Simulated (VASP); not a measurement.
Al2Zn: single point with LDA

Crystal: Al2Zn.

```xyz
3
Lattice="2.6568 0.0000 0.0000 -1.3284 2.3008 0.0000 0.0000 0.0000 7.4201" Properties=species:S:1:pos:R:3 pbc="T T T"
Al    0.0000    1.5339    2.5260
Al    1.3284    0.7669    4.8941
Zn    0.0000    0.0000    0.0000
```

- Program: VASP 6.6.1
- Task: single point
- Functional: LDA
- Potentials or basis: VASP PAW LDA potentials, release 64 (Al, Zn)
- Cutoff: 500 eV
- k mesh: 18 × 18 × 6
- Occupations: methfessel-paxton, width 0.15 eV
- Spin: no spin polarisation

The pressure is 2.8 GPa, the largest force is 0.440 eV/Å and the band gap on the k mesh is zero (bands 9 and 10 overlap by 2.79 eV).

Forces in eV/Å, atoms in the order of the input:
```
Al   0.000  0.000 -0.440
Al   0.000  0.000  0.440
Zn   0.000  0.000  0.000
```

Stress tensor (GPa, compression positive):
```
 6.19  0.00  0.00
 0.00  6.19  0.00
 0.00  0.00 -4.11
```

Levels at points of the mesh, in eV from the Fermi level:
```
           k point  band 6  band 7  band 8  band 9  band 10  band 11  band 12  band 13
(0.00, 0.00, 0.00)   -7.63   -7.30   -7.30   -0.54    -0.35    11.76    11.85    13.43
(0.50, 0.00, 0.00)   -4.55   -4.53   -2.33   -1.62    -1.08    -0.37     5.22     5.97
(0.00, 0.00, 0.50)   -7.30   -7.30   -5.05   -4.93     4.82     5.71    13.56    13.56
(0.50, 0.00, 0.50)   -4.58   -4.19   -3.12   -2.59     1.31     1.69     1.89     2.55
```

It took 2.7 min on 1 thread of Intel Xeon 8481C, with other jobs on the host, peak memory 0.24 GiB.

Caveat: the stress differs along the axes, from -4 to 6 GPa.
